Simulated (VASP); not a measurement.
Input of a VASP 6.6.1 run:

INCAR

```
  PREC = Accurate
  ENCUT = 600
  EDIFF = 1E-6
  ISMEAR = 0
  SIGMA = 0.05
  LREAL = False
  LASPH = True
  NELM = 120
  ALGO = Normal
  ISIF = 2
  LWAVE = False
  LCHARG = False
  NBANDS = 18
  GGA_COMPAT = False
```

File KPOINTS:

```
Automatic mesh
0
Gamma
  8 8 8
```

File POSCAR:

```
HfO2
1.0
    0.0000000000      2.6598000000      2.3529000000
    2.6598000000      0.0000000000      2.3529000000
    2.6598000000      2.6598000000      0.0000000000
Hf O
1 2
Direct
    0.0000000000      0.0000000000      0.0000000000
    0.2500000000      0.2500000000      0.2500000000
    0.7500000000      0.7500000000      0.7500000000
```

Potentials or basis: VASP PAW LDA potentials, release 64 (Hf_pv, O).

Command:

```bash
$ cat potpaw_LDA.64/Hf_pv/POTCAR potpaw_LDA.64/O/POTCAR > POTCAR
$ mpirun -np 1 vasp_std > vasp.out
```

(1) Predict the band gap on the k mesh.

(2) Estimate the pressure.

Results:

(1) 1.90 eV (least direct gap 2.30 eV).

(2) -17.6 GPa.

Caveat: the cell differs from its parent crystal (strain +0.040 along x and y, -0.080 along z); the stress differs along the axes, from -36 to 20 GPa; spin-orbit coupling is left out, which moves the levels of the heavy elements.

Cost: the LDA single point behind this (3 atoms in its input) took 30 s of wall time on one MPI rank of Intel Xeon 8481C. The host was shared, so the time is rough.
